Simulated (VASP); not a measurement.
# Te2Mo: single point with PBE+D3(BJ)

The system is Te2Mo.

```
Te Mo
1.0
     3.54299    0.00000    0.00000
    -1.77149    3.06832    0.00000
     0.00000    0.00000   13.70320
Te Mo
4 2
Direct
  0.16087 0.66667 0.61737
  0.83913 0.33333 0.11737
  0.16087 0.66667 0.88263
  0.83913 0.33333 0.38263
  0.50388 0.66667 0.25000
  0.49612 0.33333 0.75000
```

This cell differs from its parent crystal: atoms displaced along a vibrational mode, the cell strained.

| Property | Result |
| --- | --- |
| Program | VASP 6.6.1 |
| Task | single point |
| Functional | PBE |
| Dispersion | D3(BJ) |
| Potentials or basis | VASP PAW PBE potentials, release 64 (Te, Mo_sv) |
| Cutoff | 500 eV |
| k mesh | 9 × 9 × 2 |
| Occupations | gaussian, width 0.05 eV |
| Spin | no spin polarisation |

The pressure is -1.1 GPa. The largest force is 0.582 eV/Å. The band gap on the k mesh is 0.42 eV (least direct gap 1.03 eV). The dispersion energy per atom is -0.539 eV.

Forces on the atoms (eV/Å):
```
Te   0.146  0.172  0.536
Te  -0.146 -0.172  0.536
Te   0.146  0.172 -0.536
Te  -0.146 -0.172 -0.536
Mo  -0.032 -0.088  0.000
Mo   0.032  0.088  0.000
```

Stress tensor (GPa, compression positive):
```
-2.58  0.32  0.00
 0.32 -1.60  0.00
 0.00  0.00  0.81
```

Levels at points of the mesh, in eV from the valence-band top:
```tsv
k point	band 23	band 24	band 25	band 26	band 27	band 28	band 29	band 30
(0.00, 0.00, 0.00)	-1.30	-1.28	-0.25	-0.13	2.40	2.42	2.64	2.66
(0.00, 0.00, 0.50)	-1.30	-1.30	-0.16	-0.16	2.46	2.46	2.50	2.50
```

Wall time 9.9 min on 1 thread of Oxide Virtual Turin-like Processor, with other jobs on the host, peak memory 0.46 GiB.

Caveat: the cell differs from its parent crystal (atoms displaced along a vibrational mode, the cell strained); spin-orbit coupling is left out, which moves the levels of the heavy elements. A k mesh can miss the band edges.
